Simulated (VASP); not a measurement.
# Al32O in VASP: single point with PBE+D3(BJ)

Aim: the single point of Al32O with PBE+D3(BJ).

All numbers are computed with VASP 6.6.1; they aren't measurements. Logs are shortened: lines on timing, memory, paths and dates and some standing lists are left out, and cuts for length are marked.

**1. The cell of the first run**

The cell holds a slab with vacuum, 33 atoms: a = 5.629 Å, b = 5.629 Å, c = 33.555 Å, α = 90.00°, β = 90.00°, γ = 120.00°.

**2. Single point, PBE+D3(BJ)**

Contents of INCAR:

```
PREC = Accurate ; ENCUT = 520
EDIFF = 1E-6 ; ISMEAR = 0
SIGMA = 0.1 ; LREAL = Auto
LASPH = True ; NELM = 80
ALGO = Normal ; ISIF = 2
LWAVE = False ; LCHARG = True
LDIPOL = True ; IDIPOL = 3
DIPOL = 0.5 0.5 0.370 ; GGA = PE
IVDW = 12 ; LELF = True
LVHAR = True ; LVACPOTAV = True
NBANDS = 73
```

Contents of KPOINTS:

```
regular mesh
0
Gamma
  6 6 1
```

Contents of POSCAR:

```
Al32O
1.0
    5.6288445222      0.0000000000      0.0000000000
   -2.8144222611      4.8747223502      0.0000000000
    0.0000000000      0.0000000000     33.5549453352
Al O
32 1
Direct
    0.1666666667      0.3333333333      0.1192074658
    0.1666666667      0.8333333333      0.1192074658
    0.6666666667      0.3333333333      0.1192074658
    0.6666666667      0.8333333333      0.1192074658
    0.0000000000      0.0000000000      0.1880575786
    0.0000000000      0.5000000000      0.1880575786
    0.5000000000      0.0000000000      0.1880575786
    0.5000000000      0.5000000000      0.1880575786
    0.3333333333      0.1666666667      0.2569076914
    0.3333333333      0.6666666667      0.2569076914
    0.8333333333      0.1666666667      0.2569076914
    0.8333333333      0.6666666667      0.2569076914
    0.0000000000      0.0000000000      0.3257578042
    0.0000000000      0.5000000000      0.3257578042
    0.5000000000      0.0000000000      0.3257578042
    0.5000000000      0.5000000000      0.3257578042
    0.1666666667      0.3333333333      0.3941383343
    0.1666666667      0.8333333333      0.3941383343
    0.6666666667      0.3333333333      0.3941383343
    0.6666666667      0.8333333333      0.3941383343
    0.0000000000      0.0000000000      0.4632563468
    0.0000000000      0.5000000000      0.4632563468
    0.5000000000      0.0000000000      0.4632563468
    0.5000000000      0.5000000000      0.4632563468
    0.3333333333      0.1666666667      0.5326957441
    0.3333333333      0.6666666667      0.5326957441
    0.8333333333      0.1666666667      0.5326957441
    0.8333333333      0.6666666667      0.5326957441
    0.0000000000      0.0000000000      0.6036351761
    0.0000000000      0.5000000000      0.6036351761
    0.5000000000      0.0000000000      0.6036351761
    0.5000000000      0.5000000000      0.6036351761
    0.1666666667      0.0833333333      0.6781398422
```

Potentials or basis: VASP PAW PBE potentials, release 64 (Al, O).

Launch:

```console
> cat potpaw_PBE.64/Al/POTCAR potpaw_PBE.64/O/POTCAR > POTCAR
> mpirun -np 1 vasp_std > vasp.out
```

OUTCAR:

```text
PREC = Accurate
   ENCUT = 520
   EDIFF = 1E-6
   ISMEAR = 0
   LREAL = Auto
   LASPH = True
   NELM = 80
   ISIF = 2
   GGA = PE
   IVDW = 12
 IVDW          = 12

 ion  position               nearest neighbor table
   1  0.167  0.333  0.119-   3 2.81   3 2.81   4 2.81   2 2.81   2 2.81   4 2.81   8 2.82   5 2.82
                             6 2.82
   2  0.167  0.833  0.119-   4 2.81   4 2.81   1 2.81   1 2.81   3 2.81   3 2.81   7 2.82   6 2.82
                             5 2.82
   3  0.667  0.333  0.119-   1 2.81   1 2.81   4 2.81   4 2.81   2 2.81   2 2.81   6 2.82   7 2.82
                             8 2.82
   4  0.667  0.833  0.119-   2 2.81   2 2.81   3 2.81   3 2.81   1 2.81   1 2.81   5 2.82   8 2.82
                             7 2.82
   5  0.000  0.000  0.188-   7 2.81   7 2.81   8 2.81   6 2.81   6 2.81   8 2.81   9 2.82   4 2.82
                            12 2.82   1 2.82   2 2.82  11 2.82
   6  0.000  0.500  0.188-   8 2.81   8 2.81   5 2.81   5 2.81   7 2.81   7 2.81  10 2.82   3 2.82
                            11 2.82   2 2.82  12 2.82   1 2.82
   7  0.500  0.000  0.188-   5 2.81   5 2.81   8 2.81   8 2.81   6 2.81   6 2.81  11 2.82   2 2.82
                             3 2.82  10 2.82   9 2.82   4 2.82
   8  0.500  0.500  0.188-   6 2.81   6 2.81   7 2.81   7 2.81   5 2.81   5 2.81  12 2.82   1 2.82
                             4 2.82   9 2.82   3 2.82  10 2.82
   9  0.333  0.167  0.257-  11 2.81  11 2.81  12 2.81  10 2.81  10 2.81  12 2.81  13 2.82   5 2.82
[... 32 lines left out ...]
                            23 2.84  29 2.88  32 2.88  31 2.88
  26  0.333  0.667  0.533-  28 2.81  28 2.81  25 2.81  25 2.81  27 2.81  27 2.81  22 2.84  23 2.84
                            24 2.84  30 2.88  31 2.88  32 2.88
  27  0.833  0.167  0.533-  25 2.81  25 2.81  28 2.81  28 2.81  26 2.81  26 2.81  23 2.84  22 2.84
                            21 2.84  31 2.88  30 2.88  29 2.88
  28  0.833  0.667  0.533-  26 2.81  26 2.81  27 2.81  27 2.81  25 2.81  25 2.81  24 2.84  21 2.84
                            22 2.84  32 2.88  29 2.88  30 2.88
  29  0.000  0.000  0.604-  33 2.63  31 2.81  31 2.81  30 2.81  30 2.81  32 2.81  32 2.81  25 2.88
                            28 2.88  27 2.88
  30  0.000  0.500  0.604-  32 2.81  32 2.81  29 2.81  29 2.81  31 2.81  31 2.81  26 2.88  27 2.88
                            28 2.88
  31  0.500  0.000  0.604-  29 2.81  29 2.81  32 2.81  32 2.81  30 2.81  30 2.81  27 2.88  26 2.88
                            25 2.88
  32  0.500  0.500  0.604-  30 2.81  30 2.81  31 2.81  31 2.81  29 2.81  29 2.81  28 2.88  25 2.88
                            26 2.88
  33  0.167  0.083  0.678-  29 2.63

  LATTYP: Found a hexagonal cell.
 ALAT       =     5.6288445222
 C/A-ratio  =     5.9612492764

  Lattice vectors:

 A1 = (   5.6288445222,   0.0000000000,   0.0000000000)
 A2 = (  -2.8144222611,   4.8747223502,   0.0000000000)
 A3 = (   0.0000000000,   0.0000000000,  33.5549453352)

Analysis of symmetry for initial positions (statically):
=====================================================================
 Subroutine PRICEL returns:
 Original cell was already a primitive cell.

 Routine SETGRP: Setting up the symmetry group for a
 hexagonal supercell.

 Subroutine GETGRP returns: Found  2 space group operations
 (whereof  2 operations were pure point group operations)
 out of a pool of 24 trial point group operations.

The static configuration has the point symmetry C_1h.

Analysis of symmetry for dynamics (positions and initial velocities):
=====================================================================
 Subroutine PRICEL returns:
 Original cell was already a primitive cell.

 Routine SETGRP: Setting up the symmetry group for a
 hexagonal supercell.

 Subroutine GETGRP returns: Found  2 space group operations
 (whereof  2 operations were pure point group operations)
 out of a pool of 24 trial point group operations.

The dynamic configuration has the point symmetry C_1h.

 Subroutine INISYM returns: Found  2 space group operations
 (whereof  2 operations are pure point group operations),
 and found     1 'primitive' translations

----------------------------------------------------------------------------------------

                                     Primitive cell

  volume of cell :     920.7160

  direct lattice vectors                    reciprocal lattice vectors
     5.628844522  0.000000000  0.000000000     0.177656355  0.102569944  0.000000000
    -2.814422261  4.874722350  0.000000000     0.000000000  0.205139889  0.000000000
     0.000000000  0.000000000 33.554945335     0.000000000  0.000000000  0.029801866

  length of vectors
     5.628844522  5.628844522 33.554945335     0.205139889  0.205139889  0.029801866

  position of ions in fractional coordinates (direct lattice)
     0.166666667  0.333333333  0.119207466
     0.166666667  0.833333333  0.119207466
     0.666666667  0.333333333  0.119207466
     0.666666667  0.833333333  0.119207466
[... 74 lines left out ...]
 Generating k-lattice:

  Cartesian coordinates                     Fractional coordinates (reciprocal lattice)
     0.029609392  0.017094991  0.000000000     0.166666667 -0.000000000  0.000000000
     0.000000000  0.034189981  0.000000000     0.000000000  0.166666667  0.000000000
     0.000000000  0.000000000  0.029801866     0.000000000  0.000000000  1.000000000

  Length of vectors
     0.034189981  0.034189981  0.029801866

  Shift w.r.t. Gamma in fractional coordinates (k-lattice)
     0.000000000  0.000000000  0.000000000

 Subroutine IBZKPT returns following result:
 ===========================================

 Found     13 irreducible k-points:

 Following reciprocal coordinates:
            Coordinates               Weight
  0.000000  0.000000  0.000000      1.000000
  0.166667  0.000000  0.000000      2.000000
  0.000000  0.166667  0.000000      4.000000
  0.333333  0.000000  0.000000      2.000000
  0.000000  0.333333  0.000000      4.000000
  0.500000  0.000000  0.000000      1.000000
  0.000000  0.500000  0.000000      2.000000
  0.166667  0.166667  0.000000      4.000000
 -0.166667  0.333333  0.000000      2.000000
  0.333333  0.166667  0.000000      4.000000
 -0.166667  0.500000  0.000000      4.000000
  0.500000  0.333333  0.000000      4.000000
  0.333333  0.333333  0.000000      2.000000
   k-points           NKPTS =     13   k-points in BZ     NKDIM =     13   number of bands    NBANDS=     73
   number of dos      NEDOS =    301   number of ions     NIONS =     33
   total plane-waves  NPLWV = 441000
   dimension x,y,z NGX =    42 NGY =   42 NGZ =  250
   dimension x,y,z NGXF=    84 NGYF=   84 NGZF=  500
   ions per type =              32   1
   NGX,Y,Z   is equivalent  to a cutoff of  12.40, 12.40, 12.39 a.u.
   NGXF,Y,Z  is equivalent  to a cutoff of  24.81, 24.81, 24.77 a.u.
 SYSTEM =  unknown system
   PREC   = accura    normal or accurate (medium, high low for compatibility)
   ISTART =      0    job   : 0-new  1-cont  2-samecut
   ICHARG =      2    charge: 1-file 2-atom 10-const
   ISPIN  =      1    spin polarized calculation?
   LNONCOLLINEAR =      F non collinear calculations
   LSORBIT =      F    spin-orbit coupling
   LASPH  =      T    aspherical Exc in radial PAW
   ENCUT  =  520.0 eV  38.22 Ry    6.18 a.u.  10.47 10.47 62.39*2*pi/ulx,y,z
   NELM   =     80;   NELMIN=  2; NELMDL= -5     # of ELM steps
   EDIFF  = 0.1E-05   stopping-criterion for ELM
   LREAL  =      T    real-space projection
   EDIFFG = 0.1E-04   stopping-criterion for IOM
   NSW    =      0    number of steps for IOM
   IBRION =     -1    ionic relax: 0-MD 1-quasi-New 2-CG
   NFREE  =      0    steps in history (QN), initial steepest desc. (CG)
   ISIF   =      2    stress and relaxation
   ISYM   =      2    0-nonsym 1-usesym 2-fastsym
   POTIM  = 0.5000    time-step for ionic-motion
   TEBEG  =    0.0;   TEEND  =   0.0 temperature during run
   PSTRESS=    0.0 pullay stress
   NELECT =     102.0000    total number of electrons
   NUPDOWN=      -1.0000    fix difference up-down
   EMIN   =  10.00;   EMAX   =-10.00  energy-range for DOS
   EFERMI =   0.00;   METHOD = LEGACY
   ISMEAR =     0;   SIGMA  =   0.10  broadening in eV -4-tet -1-fermi 0-gaus
   EFERMI_NEDOS =   21; number of points for ismear=-14 and -15
   IALGO  =     38    algorithm
   IMIX   =      4    mixing-type and parameters
     AMIX     =   0.40;   BMIX     =  1.00
     AMIX_MAG =   1.60;   BMIX_MAG =  1.00
  volume/ion in A,a.u.               =      27.90       188.28
  Fermi-wavevector in a.u.,A,eV,Ry     =   0.786260  1.485816  8.411193  0.618205
  Thomas-Fermi vector in A             =   1.890763
   LORBIT       =      0    0 simple, 1 ext, 2 COOP (PROOUT), +10 PAW based schemes
   GGA     = PE    functional components
   LHFCALC =     F    Hartree Fock is set to
   AEXX    =    0.0000 exact exchange contribution
   IVDW    =    12    specifies the selected vdW correction
   LEPSILON=     F    determine dielectric tensor
   LRPA    =     F    only Hartree local field effects (RPA)
 non-spin polarized calculation
 Gauss-broadening in eV      SIGMA  =   0.10
  energy-cutoff  :      520.00
  volume of cell :      920.72
 maximum number of plane-waves:     24893
 NGX is ok and might be reduce to    42

 dipolmoment           0.000000      0.000000     -0.311840 electrons x Angstroem

 number of electron     102.0000001 magnetization

 dipolmoment           0.000000      0.000000      0.522499 electrons x Angstroem

 Free energy of the ion-electron system (eV)
  ---------------------------------------------------
  ext. energy  EPLUGINS =         0.00000000
  ---------------------------------------------------
  free energy    TOTEN  =      -119.89617292 eV

  energy without entropy =     -119.81115769  energy(sigma->0) =     -119.85366531

 E-fermi :   2.1520     XC(G=0):  -6.4344

 val. band max:        2.1321717005   @ k =  -0.1667   0.3333   0.0000
 cond. band min:       2.1568700210   @ k =   0.3333   0.1667   0.0000
 fundamental gap:      0.0246983205
 Fermi energy:         2.1519759159

 k-point     1 :       0.0000    0.0000    0.0000
  band No.  band energies     occupation
      1     -12.8560      2.00000
      2      -9.0869      2.00000
      3      -8.7651      2.00000
      4      -8.2800      2.00000
      5      -7.5945      2.00000
      6      -6.7565      2.00000
[... 847 lines left out ...]
     62       4.8155      0.00000
     63       4.8386      0.00000
 [bands above 63 left out]

------------------------ aborting loop because EDIFF is reached ----------------------------------------

 Edisp (eV)   -9.86646

 E8    (eV) :    -4.4763

  FORCE on cell =-STRESS in cart. coord.  units (eV):
  Direction    XX          YY          ZZ          XY          YZ          ZX
  --------------------------------------------------------------------------------------
  -------------------------------------------------------------------------------------
  Total      -4.56154    -4.23776    -8.69384    -0.28039    -0.23452    -0.40621
  in kB      -7.93772    -7.37432   -15.12853    -0.48793    -0.40811    -0.70686
  external pressure =      -10.15 kB  Pullay stress =        0.00 kB

 VOLUME and BASIS-vectors are now :
 -----------------------------------------------------------------------------
  energy-cutoff  :      520.00
  volume of cell :      920.72
      direct lattice vectors                 reciprocal lattice vectors
     5.628844522  0.000000000  0.000000000     0.177656355  0.102569944  0.000000000
    -2.814422261  4.874722350  0.000000000     0.000000000  0.205139889  0.000000000
     0.000000000  0.000000000 33.554945335     0.000000000  0.000000000  0.029801866

 POSITION                                       TOTAL-FORCE (eV/Angst)
 -----------------------------------------------------------------------------------
      0.00000      1.62491      4.00000        -0.022177      0.023898     -0.082239
     -1.40721      4.06227      4.00000         0.009608     -0.031155     -0.082239
      2.81442      1.62491      4.00000         0.022597      0.013046     -0.093079
      1.40721      4.06227      4.00000        -0.010200     -0.005889     -0.099907
      0.00000      0.00000      6.31026        -0.013441     -0.007760      0.084019
     -1.40721      2.43736      6.31026         0.004886      0.002821      0.085907
[... 25 lines left out ...]
      1.40721      2.43736     20.25495        -0.057709     -0.152547      0.479388
      0.70361      0.40623     22.75495        -0.138349     -0.079876     -3.288436
 -----------------------------------------------------------------------------------
    total drift:                               -0.000154     -0.000088      0.014996

  FREE ENERGIE OF THE ION-ELECTRON SYSTEM (eV)
  ---------------------------------------------------
  free  energy   TOTEN  =      -129.7626369459 eV

  energy  without entropy=     -129.6776217167  energy(sigma->0) =     -129.72012933

 vacuum level on the upper side and lower side of the slab         9.706         6.257
```

Run time: 57 min. Hardware: 1 thread of AMD EPYC 7R13 (Zen 3), shared host; peak memory 1.1 GiB.

What came out:

| Property | Result |
| --- | --- |
| Free energy | -129.7626 eV |
| Largest force | 3.292 eV/Å |
| Band gap on the k mesh | zero (bands 51 and 52 overlap by 0.96 eV) |
| Dispersion energy per atom | -0.299 eV |

Forces on the atoms (eV/Å):
```
Al  -0.022  0.024 -0.082
Al   0.010 -0.031 -0.082
Al   0.023  0.013 -0.093
Al  -0.010 -0.006 -0.100
Al  -0.013 -0.008  0.084
Al   0.005  0.003  0.086
Al   0.007 -0.012  0.092
Al  -0.007  0.012  0.092
Al   0.014  0.008 -0.006
Al   0.003  0.001  0.004
Al  -0.012  0.002  0.004
Al  -0.004 -0.011  0.004
Al  -0.005 -0.003  0.012
Al  -0.008 -0.005  0.002
Al   0.010  0.006  0.004
Al   0.010  0.006  0.004
Al   0.003 -0.014  0.028
Al  -0.011  0.010  0.028
Al  -0.006 -0.003  0.020
Al   0.012  0.007  0.032
Al   0.030  0.017 -0.003
Al   0.003  0.002 -0.014
Al  -0.026  0.021  0.010
Al   0.005 -0.033  0.010
Al  -0.022 -0.013  0.103
Al  -0.010 -0.006 -0.086
Al   0.036  0.001 -0.021
Al   0.019  0.030 -0.021
Al   0.344  0.199  2.078
Al  -0.020 -0.011  0.142
Al  -0.161  0.026  0.479
Al  -0.058 -0.153  0.479
O   -0.138 -0.080 -3.288
```

The gap in the log of VASP goes by the Fermi energy; the results here count the filled bands.